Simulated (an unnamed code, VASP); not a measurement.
## RuS in VASP and in the unnamed code

The input POSCAR:

```
RuS
1.0
    0.0000000000      2.4486422060      2.4486422060
    2.4731286281      0.0000000000      2.4486422060
    2.4731286281      2.4486422060      0.0000000000
Ru S
1 1
Direct
    0.5000000000      0.5000000000      0.5000000000
    0.0000000000      0.0000000000      0.0000000000
```

Contents of INCAR.step1:

```
  PREC = Accurate
  ENCUT = 520
  ISMEAR = 0
  SIGMA = 0.05
  LREAL = F
  LASPH = T
  NELM = 100
  NBANDS = 17
  GGA = PE
  ALGO = Normal
  EDIFF = 1E-4
  LWAVE = T
  LCHARG = F
```

File INCAR.step2:

```
  PREC = Accurate
  ENCUT = 520
  EDIFF = 1E-7
  ISMEAR = 0
  SIGMA = 0.05
  LREAL = F
  LASPH = T
  NELM = 100
  ALGO = Normal
  ISIF = 2
  LWAVE = F
  LCHARG = T
  METAGGA = R2SCAN
  LMIXTAU = T
  LELF = T
  LVHAR = T
  NBANDS = 17
  ISTART = 1
```

KPOINTS

```
regular mesh
0
Gamma
  12 12 12
```

Input for the unnamed code:

```yaml
crystal:
  lattice:
    - [0.0, 2.448642206, 2.448642206]
    - [2.4731286281, 0.0, 2.448642206]
    - [2.4731286281, 2.448642206, 0.0]
  atoms:
    - { symbol: Ru, position: [0.5, 0.5, 0.5] }
    - { symbol: S, position: [0.0, 0.0, 0.0] }
basis:
  ecutwfc: 500
  ecutrho_ratio: 4
kpoints:
  mp_grid: { grid: [12, 12, 12] }
hamiltonian:
  xc: r2scan
scf:
  occupations: { method: gaussian, width: 0.05 }
output:
  forces: true
  stress: true
  eigenvalues: true
```

Change from the starting cell: strain e1 = +0.01, atoms carried along.

Alike in both runs: task single point; functional r2SCAN; k mesh 12 × 12 × 12; occupations gaussian, width 0.05 eV; no spin polarisation.

|  | VASP | unnamed code |
| --- | --- | --- |
| version | VASP 6.6.1 | unnamed code |
| potentials or method | VASP PAW PBE potentials, release 64 (Ru_pv, S) | scalar-relativistic, plane waves, PAW |
| plane-wave cutoff (eV) | 520 | 500 |
| valence electrons in the cell | 20 | 22 |

The unnamed code gave:

| Item | Value |
| --- | --- |
| gap on the k mesh at the Fermi level (eV) | none |
| pressure (GPa) | -1.6 |
| traceless stress, the component that is largest in VASP (GPa) | -0.82 |

Problem. Estimate VASP's values.

Solution. gap on the k mesh at the Fermi level (eV): none; pressure (GPa): -1.4; traceless stress, the component that is largest in VASP (GPa): -0.82.

VASP's potentials were made for PBE, not for r2SCAN. A gap of «none» marks a metal or a gap that the smearing closes. VASP's potentials hold 20 valence electrons a cell and the unnamed code's 22, so a difference there can come from the potentials and not from the codes.

Run times:

- unnamed code: 4.3 s of wall time on 2 threads of an Arm Neoverse V2, started by `dft run input.yaml --threads 2 --pin off --max-ram 2662MiB --backend cpu --events-out ev --progress --plain --runs-dir out`.

Each run was timed once on a host shared with other jobs, which can slow it. A time includes anything else that the run computed. The unnamed code was a development build.
